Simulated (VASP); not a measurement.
# CaO (Pm-3m) in VASP: further runs

Aim: see how the results for CaO move with the level of theory and the settings. Levels: r2SCAN+rVV10, PBEsol. Tasks: single point, relaxation of cell and atoms.

Program: VASP 6.6.1. These are calculated values, not measurements. Logs are shortened: lines on timing, memory, paths and dates and some standing lists are left out, and cuts for length are marked.

**1. The cell of the first run**

It takes space group Pm-3m (No. 221, cubic). Conventional cell: a = 2.892 Å, b = 2.892 Å, c = 2.892 Å, α = 90.00°, β = 90.00°, γ = 90.00°. Ca (site symmetry m-3m) has 8 O at 2.50 Å and 6 Ca at 2.89 Å within 3.3 Å. O (site symmetry m-3m) has 8 Ca at 2.50 Å and 6 O at 2.89 Å within 3.3 Å.

**2. Single point, r2SCAN+rVV10**

Input file POSCAR:

```
CaO
1.0
    2.8922195955      0.0000000000      0.0000000000
    0.0000000000      2.8922195955      0.0000000000
    0.0000000000      0.0000000000      2.8922195955
Ca O
1 1
Direct
    0.0000000000      0.0000000000      0.0000000000
    0.5000000000      0.5000000000      0.5000000000
```

Input file INCAR.step1:

```
SYSTEM = CaO
PREC     = Accurate       ! precision mode
ENCUT    = 1480           ! plane-wave cutoff, eV
ISMEAR   = -1             ! smearing method
SIGMA    = 0.03           ! smearing width, eV
LREAL    = .False.        ! projectors in reciprocal space
LASPH    = .True.         ! aspherical terms in the spheres
NELM     = 120            ! most SCF steps
NBANDS   = 15             ! bands
GGA      = PE             ! functional
ALGO     = Normal         ! electronic algorithm
EDIFF    = 1E-5           ! SCF threshold, eV
LWAVE    = .True.         ! write WAVECAR
LCHARG   = .False.        ! write CHGCAR
GGA_COMPAT= .False.
```

Input file INCAR.step2:

```
SYSTEM = CaO
PREC     = Accurate       ! precision mode
ENCUT    = 1480           ! plane-wave cutoff, eV
EDIFF    = 1E-6           ! SCF threshold, eV
ISMEAR   = -1             ! smearing method
SIGMA    = 0.03           ! smearing width, eV
LREAL    = .False.        ! projectors in reciprocal space
LASPH    = .True.         ! aspherical terms in the spheres
NELM     = 120            ! most SCF steps
ALGO     = Normal         ! electronic algorithm
ISIF     = 2              ! what is computed and relaxed
LWAVE    = .False.        ! write WAVECAR
LCHARG   = .False.        ! write CHGCAR
METAGGA  = R2SCAN         ! meta-GGA
LMIXTAU  = .True.       
LUSE_VDW = .True.       
IVDW_NL  = 2            
BPARAM   = 11.95        
CPARAM   = 0.0093       
NBANDS   = 15             ! bands
ISTART   = 1            
GGA_COMPAT= .False.
```

Input file KPOINTS:

```
regular mesh
0
Gamma
  10 10 10
  0 0 0
```

Potentials or basis: VASP PAW PBE potentials, release 64 (Ca_sv, O_h).

Run with:

```console
> cat potpaw_PBE.64/Ca_sv/POTCAR potpaw_PBE.64/O_h/POTCAR > POTCAR
> cp INCAR.step1 INCAR
> mpirun -np 1 vasp_std > vasp.out
> cp INCAR.step2 INCAR
> mpirun -np 1 vasp_std > vasp.out
```

OUTCAR:

```text
SYSTEM = CaO
   PREC = Accurate
   ENCUT = 1480
   EDIFF = 1E-6
   ISMEAR = -1
   LREAL = .False.
   LASPH = .True.
   NELM = 120
   ISIF = 2
   METAGGA = R2SCAN
   IVDW_NL = 2
   BPARAM = 11.95
   ISTART = 1

 ion  position               nearest neighbor table
   1  0.000  0.000  0.000-
   2  0.500  0.500  0.500-

  LATTYP: Found a simple cubic cell.
 ALAT       =     2.8922195955

  Lattice vectors:

 A1 = (   2.8922195955,   0.0000000000,   0.0000000000)
 A2 = (   0.0000000000,   2.8922195955,   0.0000000000)
 A3 = (   0.0000000000,   0.0000000000,   2.8922195955)

Analysis of symmetry for initial positions (statically):
=====================================================================
 Subroutine PRICEL returns:
 Original cell was already a primitive cell.

 Routine SETGRP: Setting up the symmetry group for a
 simple cubic supercell.

 Subroutine GETGRP returns: Found 48 space group operations
 (whereof 48 operations were pure point group operations)
 out of a pool of 48 trial point group operations.

The static configuration has the point symmetry O_h .

Analysis of symmetry for dynamics (positions and initial velocities):
=====================================================================
 Subroutine PRICEL returns:
 Original cell was already a primitive cell.

 Routine SETGRP: Setting up the symmetry group for a
 simple cubic supercell.

 Subroutine GETGRP returns: Found 48 space group operations
 (whereof 48 operations were pure point group operations)
 out of a pool of 48 trial point group operations.

The dynamic configuration has the point symmetry O_h .

 Subroutine INISYM returns: Found 48 space group operations
 (whereof 48 operations are pure point group operations),
 and found     1 'primitive' translations

----------------------------------------------------------------------------------------

                                     Primitive cell

  volume of cell :      24.1932

  direct lattice vectors                    reciprocal lattice vectors
     2.892219595  0.000000000  0.000000000     0.345755212  0.000000000  0.000000000
     0.000000000  2.892219595  0.000000000     0.000000000  0.345755212  0.000000000
     0.000000000  0.000000000  2.892219595     0.000000000  0.000000000  0.345755212

  length of vectors
     2.892219595  2.892219595  2.892219595     0.345755212  0.345755212  0.345755212

  position of ions in fractional coordinates (direct lattice)
     0.000000000  0.000000000  0.000000000
     0.500000000  0.500000000  0.500000000

  ion indices of the primitive-cell ions
   primitive index   ion index
                 1           1
                 2           2

----------------------------------------------------------------------------------------

 KPOINTS: regular mesh

Automatic generation of k-mesh.
 Grid dimensions read from file:
 generate k-points for:   10   10   10

 Generating k-lattice:

  Cartesian coordinates                     Fractional coordinates (reciprocal lattice)
     0.034575521  0.000000000  0.000000000     0.100000000  0.000000000  0.000000000
     0.000000000  0.034575521  0.000000000     0.000000000  0.100000000  0.000000000
     0.000000000  0.000000000  0.034575521     0.000000000  0.000000000  0.100000000

  Length of vectors
     0.034575521  0.034575521  0.034575521

  Shift w.r.t. Gamma in fractional coordinates (k-lattice)
     0.000000000  0.000000000  0.000000000

 Subroutine IBZKPT returns following result:
 ===========================================

 Found     56 irreducible k-points:

 Following reciprocal coordinates:
            Coordinates               Weight
  0.000000  0.000000  0.000000      1.000000
  0.100000  0.000000  0.000000      6.000000
  0.200000  0.000000  0.000000      6.000000
  0.300000  0.000000  0.000000      6.000000
  0.400000  0.000000  0.000000      6.000000
  0.500000  0.000000  0.000000      3.000000
[... 16 lines left out ...]
  0.200000  0.100000  0.100000     24.000000
  0.300000  0.100000  0.100000     24.000000
 [... further k-points ...]
   k-points           NKPTS =     56   k-points in BZ     NKDIM =     56   number of bands    NBANDS=     15
   number of dos      NEDOS =    301   number of ions     NIONS =      2
   total plane-waves  NPLWV =  46656
   dimension x,y,z NGX =    36 NGY =   36 NGZ =   36
   dimension x,y,z NGXF=    72 NGYF=   72 NGZF=   72
   ions per type =               1   1
   NGX,Y,Z   is equivalent  to a cutoff of  20.69, 20.69, 20.69 a.u.
   NGXF,Y,Z  is equivalent  to a cutoff of  41.39, 41.39, 41.39 a.u.
 SYSTEM =  CaO
   PREC   = accura    normal or accurate (medium, high low for compatibility)
   ISTART =      1    job   : 0-new  1-cont  2-samecut
   ICHARG =      0    charge: 1-file 2-atom 10-const
   ISPIN  =      1    spin polarized calculation?
   LNONCOLLINEAR =      F non collinear calculations
   LSORBIT =      F    spin-orbit coupling
   LASPH  =      T    aspherical Exc in radial PAW
   ENCUT  = 1480.0 eV 108.78 Ry   10.43 a.u.   9.07  9.07  9.07*2*pi/ulx,y,z
   NELM   =    120;   NELMIN=  2; NELMDL=  0     # of ELM steps
   EDIFF  = 0.1E-05   stopping-criterion for ELM
   LREAL  =      F    real-space projection
   EDIFFG = 0.1E-04   stopping-criterion for IOM
   NSW    =      0    number of steps for IOM
   IBRION =     -1    ionic relax: 0-MD 1-quasi-New 2-CG
   NFREE  =      0    steps in history (QN), initial steepest desc. (CG)
   ISIF   =      2    stress and relaxation
   ISYM   =      2    0-nonsym 1-usesym 2-fastsym
   POTIM  = 0.5000    time-step for ionic-motion
   TEBEG  =    0.0;   TEEND  =   0.0 temperature during run
   PSTRESS=    0.0 pullay stress
   NELECT =      16.0000    total number of electrons
   NUPDOWN=      -1.0000    fix difference up-down
   EMIN   =  10.00;   EMAX   =-10.00  energy-range for DOS
   EFERMI =   0.00;   METHOD = LEGACY
   ISMEAR =    -1;   SIGMA  =   0.03  broadening in eV -4-tet -1-fermi 0-gaus
   EFERMI_NEDOS =   21; number of points for ismear=-14 and -15
   IALGO  =     38    algorithm
   IMIX   =      4    mixing-type and parameters
     AMIX     =   0.40;   BMIX     =  1.00
     AMIX_MAG =   1.60;   BMIX_MAG =  1.00
  volume/ion in A,a.u.               =      12.10        81.63
  Fermi-wavevector in a.u.,A,eV,Ry     =   1.426320  2.695353 27.679529  2.034388
  Thomas-Fermi vector in A             =   2.546609
   LORBIT       =      0    0 simple, 1 ext, 2 COOP (PROOUT), +10 PAW based schemes
   METAGGA = R2SCAN    functional components
   LHFCALC =     F    Hartree Fock is set to
   AEXX    =    0.0000 exact exchange contribution
   IVDW_NL    =     2    kernel type
   BPARAM     =11.9500
   IVDW    =     0    specifies the selected vdW correction
   LEPSILON=     F    determine dielectric tensor
   LRPA    =     F    only Hartree local field effects (RPA)
 non-spin polarized calculation
  energy-cutoff  :     1480.00
  volume of cell :       24.19
 maximum number of plane-waves:      3178
   NGX = 19   NGY = 19   NGZ = 19

 number of electron      16.0000000 magnetization

 Free energy of the ion-electron system (eV)
  ---------------------------------------------------
  ext. energy  EPLUGINS =         0.00000000
  ---------------------------------------------------
  free energy    TOTEN  =       -18.12914039 eV

  energy without entropy =      -18.12914039  energy(sigma->0) =      -18.12914039

 E-fermi :   4.8655     XC(G=0): -12.0132

 val. band max:        4.2820642006   @ k =   0.5000   0.5000   0.0000
 cond. band min:       7.5420170249   @ k =   0.0000   0.0000   0.0000
 fundamental gap:      3.2599528243
 Fermi energy:         4.8654593015

 k-point     1 :       0.0000    0.0000    0.0000
  band No.  band energies     occupation
      1     -36.4670      2.00000
      2     -16.0242      2.00000
      3     -16.0242      2.00000
      4     -16.0242      2.00000
      5     -13.1620      2.00000
      6       3.9801      2.00000
      7       3.9801      2.00000
      8       3.9801      2.00000
      9       7.5420      0.00000
     10       7.5420      0.00000
     11      10.4811      0.00000
     12      13.4411      0.00000
     13      13.4411      0.00000
     14      13.4411      0.00000
     15      24.6550      0.00000

 k-point     2 :       0.1000    0.0000    0.0000
  band No.  band energies     occupation
      1     -36.4505      2.00000
      2     -16.2261      2.00000
      3     -16.0116      2.00000
      4     -16.0116      2.00000
      5     -12.9994      2.00000
      6       3.4794      2.00000
      7       3.9335      2.00000
      8       3.9335      2.00000
      9       7.6257      0.00000
     10       8.0110      0.00000
     11      10.9089      0.00000
     12      13.3980      0.00000
     13      13.3980      0.00000
     14      13.4698      0.00000
     15      24.0108      0.00000

 k-point     3 :       0.2000    0.0000    0.0000
  band No.  band energies     occupation
      1     -36.4070      2.00000
      2     -16.6847      2.00000
      3     -15.9786      2.00000
      4     -15.9786      2.00000
      5     -12.6348      2.00000
      6       2.4457      2.00000
      7       3.8091      2.00000
      8       3.8091      2.00000
      9       7.8562      0.00000
     10       9.1385      0.00000
     11      11.9369      0.00000
     12      13.3041      0.00000
     13      13.3041      0.00000
     14      13.5461      0.00000
     15      22.6078      0.00000

 k-point     4 :       0.3000    0.0000    0.0000
  band No.  band energies     occupation
      1     -36.3525      2.00000
      2     -17.1680      2.00000
      3     -15.9375      2.00000
      4     -15.9375      2.00000
      5     -12.2487      2.00000
      6       1.4252      2.00000
      7       3.6512      2.00000
      8       3.6512      2.00000
      9       8.1680      0.00000
     10      10.5455      0.00000
     11      13.2066      0.00000
     12      13.2224      0.00000
     13      13.2224      0.00000
     14      13.6425      0.00000
     15      21.1746      0.00000
[... 307 lines left out ...]
 k-point    22 :       0.1000    0.1000    0.1000
  band No.  band energies     occupation
      1     -36.4180      2.00000
      2     -16.3236      2.00000
      3     -16.1108      2.00000
      4     -16.1108      2.00000
      5     -12.7522      2.00000
      6       3.2473      2.00000
      7       3.5863      2.00000
      8       3.5863      2.00000
      9       8.3207      0.00000
     10       8.3207      0.00000
     11      11.4718      0.00000
     12      13.1957      0.00000
     13      13.1957      0.00000
     14      13.7584      0.00000
     15      23.8592      0.00000

 k-point    23 :       0.2000    0.1000    0.1000
  band No.  band energies     occupation
      1     -36.3753      2.00000
      2     -16.6548      2.00000
      3     -16.1361      2.00000
      4     -16.0754      2.00000
      5     -12.4945      2.00000
      6       2.4897      2.00000
      7       3.4737      2.00000
      8       3.5088      2.00000
      9       8.4656      0.00000
     10       9.3838      0.00000
     11      11.9140      0.00000
     12      13.1183      0.00000
     13      13.1218      0.00000
     14      13.9611      0.00000
     15      22.9992      0.00000

 k-point    24 :       0.3000    0.1000    0.1000
  band No.  band energies     occupation
      1     -36.3218      2.00000
      2     -17.0918      2.00000
      3     -16.0800      2.00000
      4     -16.0312      2.00000
      5     -12.2207      2.00000
      6       1.5972      2.00000
      7       3.3260      2.00000
      8       3.5462      2.00000
      9       8.6670      0.00000
     10      10.7062      0.00000
     11      12.0285      0.00000
     12      13.0666      0.00000
     13      13.2967      0.00000
     14      14.4807      0.00000
     15      21.9152      0.00000

 [... further k-points ...]

------------------------ aborting loop because EDIFF is reached ----------------------------------------

  FORCE on cell =-STRESS in cart. coord.  units (eV):
  Direction    XX          YY          ZZ          XY          YZ          ZX
  --------------------------------------------------------------------------------------
  -------------------------------------------------------------------------------------
  Total        0.1731109      0.1731109      0.1731109     -0.0000000      0.0000000     -0.0000000
  in kB       11.4641353     11.4641353     11.4641353     -0.0000000      0.0000000     -0.0000000
  external PRESSURE =      11.4641353 kB  Pullay stress =       0.0000000 kB

 VOLUME and BASIS-vectors are now :
 -----------------------------------------------------------------------------
  energy-cutoff  :     1480.00
  volume of cell :       24.19
      direct lattice vectors                 reciprocal lattice vectors
     2.892219595  0.000000000  0.000000000     0.345755212  0.000000000  0.000000000
     0.000000000  2.892219595  0.000000000     0.000000000  0.345755212  0.000000000
     0.000000000  0.000000000  2.892219595     0.000000000  0.000000000  0.345755212

 POSITION                                       TOTAL-FORCE (eV/Angst)
 -----------------------------------------------------------------------------------
      0.00000      0.00000      0.00000         0.000000      0.000000      0.000000
      1.44611      1.44611      1.44611         0.000000      0.000000      0.000000
 -----------------------------------------------------------------------------------
    total drift:                                0.000000      0.000000      0.000000

  FREE ENERGIE OF THE ION-ELECTRON SYSTEM (eV)
  ---------------------------------------------------
  free  energy   TOTEN  =       -18.1291403926 eV

  energy  without entropy=      -18.1291403926  energy(sigma->0) =      -18.12914039
```

Run time: 4.8 min. Hardware: 1 thread of Intel Xeon Platinum 8375C at 2.90GHz (Ice Lake), shared host; peak memory 0.46 GiB.

What came out:

```
Free energy            : -18.1291 eV
Pressure               : 1.1 GPa
Band gap on the k mesh : 3.26 eV (least direct gap 3.56 eV)
```

Caveat: the PAW data sets were made with another functional, which shifts forces and pressure a little. A k mesh can miss the band edges.

**3. Single point, PBEsol**

This run uses another cell than the first one, of 12.05 Å³/atom.

Input file INCAR:

```
SYSTEM = CaO
PREC = Accurate
ENCUT = 600
EDIFF = 1E-6
ISMEAR = -1
SIGMA = 0.03
LREAL = .False.
LASPH = .True.
NELM = 120
ALGO = Normal
ISIF = 2
LWAVE = .False.
LCHARG = .False.
GGA = PS
NBANDS = 15
GGA_COMPAT = .False.
```

Input file KPOINTS:

```
Automatic mesh
0
Gamma
  8 8 8
  0 0 0
```

Input file POSCAR:

```
CaO
1.0
    2.8883037425      0.0000000000      0.0000000000
    0.0000000000      2.8883037425      0.0000000000
    0.0000000000      0.0000000000      2.8883037425
Ca O
1 1
Direct
    0.0000000000      0.0000000000      0.0000000000
    0.5000000000      0.5000000000      0.5000000000
```

Potentials or basis: VASP PAW PBE potentials, release 64 (Ca_sv, O).

Run with:

```console
> cat potpaw_PBE.64/Ca_sv/POTCAR potpaw_PBE.64/O/POTCAR > POTCAR
> mpirun -np 1 vasp_std > vasp.out
```

Run time: 8.5 s. Hardware: 1 thread of Intel Xeon Platinum 8259CL at 2.50GHz (Skylake/Cascade Lake), shared host; peak memory 0.14 GiB.

It converged, with:

| Item | Value |
| --- | --- |
| Free energy | -12.4921 eV |
| Pressure | 0.6 GPa |
| Band gap on the k mesh | 2.68 eV (least direct gap 2.98 eV) |

Levels at points of the mesh, in eV from the valence-band top:
| k point | band 5 | band 6 | band 7 | band 8 | band 9 | band 10 | band 11 | band 12 |
| --- | --- | --- | --- | --- | --- | --- | --- | --- |
| (0.00, 0.00, 0.00) | -16.42 | -0.31 | -0.31 | -0.31 | 2.68 | 2.68 | 5.26 | 8.59 |
| (0.50, 0.00, 0.00) | -15.10 | -3.92 | -0.83 | -0.83 | 3.72 | 7.28 | 8.29 | 8.29 |
| (0.50, 0.50, 0.00) | -15.70 | -2.16 | -2.16 | 0.00 | 3.85 | 4.77 | 6.65 | 6.65 |
| (0.50, 0.50, 0.50) | -15.13 | -3.56 | -3.56 | -3.56 | 8.08 | 8.08 | 8.08 | 10.20 |

Caveat: the PAW data sets were made with another functional, which shifts forces and pressure a little. A k mesh can miss the band edges.

(Part 1 of 3 ends here.)
